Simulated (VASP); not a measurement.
Write the native input for VASP 6.6.1 that does the following.

```yaml
Task: single point
Functional: PBEsol
Dispersion: D3(BJ)
Potentials_or_basis: VASP PAW PBE potentials, release 64 (Se, In_d)
Cutoff: 400 eV
k_mesh: 12 × 12 × 1
Occupations: gaussian, width 0.04 eV
Spin: no spin polarisation
Dipole_correction: yes
Further_INCAR_settings: ALGO = Normal; EDIFF = 1e-06; NBANDS = 27; NELMDL = -8
```

The structure of InSe lies in POSCAR:

```
InSe
1.0
    3.9499754790      0.0000000000      0.0000000000
   -1.9749877395      3.4207791091      0.0000000000
    0.0000000000      0.0000000000     26.2208421905
Se In
2 2
Direct
    1.0000000000      0.6666666667      0.5126704387
    1.0000000000      0.6666666667      0.7186823906
    0.6666666667      1.0000000000      0.5639663067
    0.6666666667      1.0000000000      0.6691125667
```

One way to write it, as run:

INCAR

```
PREC = Accurate
ENCUT = 400
EDIFF = 1E-6
ISMEAR = 0
SIGMA = 0.04
LREAL = False
LASPH = True
NELM = 120
ALGO = Normal
ISIF = 2
LWAVE = False
LCHARG = False
LDIPOL = True
IDIPOL = 3
DIPOL = 0.5 0.5 0.616
GGA = PS
IVDW = 12
NBANDS = 27
GGA_COMPAT = False
NELMDL = -8
```

KPOINTS

```
Automatic mesh
0
Gamma
  12 12 1
```

Potentials or basis: VASP PAW PBE potentials, release 64 (Se, In_d).

Run with:

```sh
$ cat potpaw_PBE.64/Se/POTCAR potpaw_PBE.64/In_d/POTCAR > POTCAR
$ mpirun -np 1 vasp_std > vasp.out
```

It gave:

The largest force is 0.298 eV/Å and the band gap on the k mesh is 1.88 eV (least direct gap 1.96 eV). The dispersion energy per atom is -0.208 eV.

Caveat: the PAW data sets were made with another functional, which shifts forces and pressure a little; spin-orbit coupling is left out, which moves the levels of the heavy elements.

It took 4.2 min on 1 thread of Intel(R) Xeon(R) Processor (Emerald Rapids) (shared host), peak memory 0.42 GiB.
